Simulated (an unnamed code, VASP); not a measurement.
## One calculation of Si7Ge, two programs

```xyz
8
Lattice="5.4132 0.0000 0.0000 0.0000 5.4132 0.0000 0.0000 0.0000 5.4132" Properties=species:S:1:pos:R:3 pbc="T T T"
Si    1.3668    1.3668    1.3668
Si    0.0000    2.7066    2.7066
Si    2.7066    2.7066    0.0000
Si    2.7066    0.0000    2.7066
Si    4.0464    1.3668    4.0464
Si    4.0464    4.0464    1.3668
Si    1.3668    4.0464    4.0464
Ge    0.0000    0.0000    0.0000
```

Alike in both runs: task single point; functional r2SCAN; k mesh 4 × 4 × 4; no spin polarisation.

|  | VASP | unnamed code |
| --- | --- | --- |
| version | VASP 6.6.1 | unnamed code |
| potentials or method | VASP PAW PBE potentials, release 64 (Si, Ge_d) | plane waves, PAW |
| plane-wave cutoff (eV) | 520 | 500 |
| occupations | gaussian, width 0.01 eV | fixed |
| valence electrons in the cell | 42 | 42 |

|  | VASP | unnamed code | unnamed code less VASP |
| --- | --- | --- | --- |
| gap on the k mesh at the Fermi level (eV) | 0.54 | 0.52 | -0.011 |
| pressure (GPa) | 2.9 | 3.1 | +0.20 |
| rms of the force components (eV/Å) | 0.003 | 0.005 | +0.0023 |

VASP's potentials were made for PBE, not for r2SCAN. Atom by atom the forces differ by 0.007 eV/Å (rms over components).

Cost of the runs:

- unnamed code: 9.8 s of wall time on 2 threads of an Arm Neoverse V2, started by `dft run input.yaml --threads 2 --pin off --max-ram 3686MiB --backend cpu --events-out ev --progress --plain --runs-dir out`.

Each run was timed once on a host shared with other jobs, which can slow it. A time includes anything else that the run computed. The unnamed code was a development build.
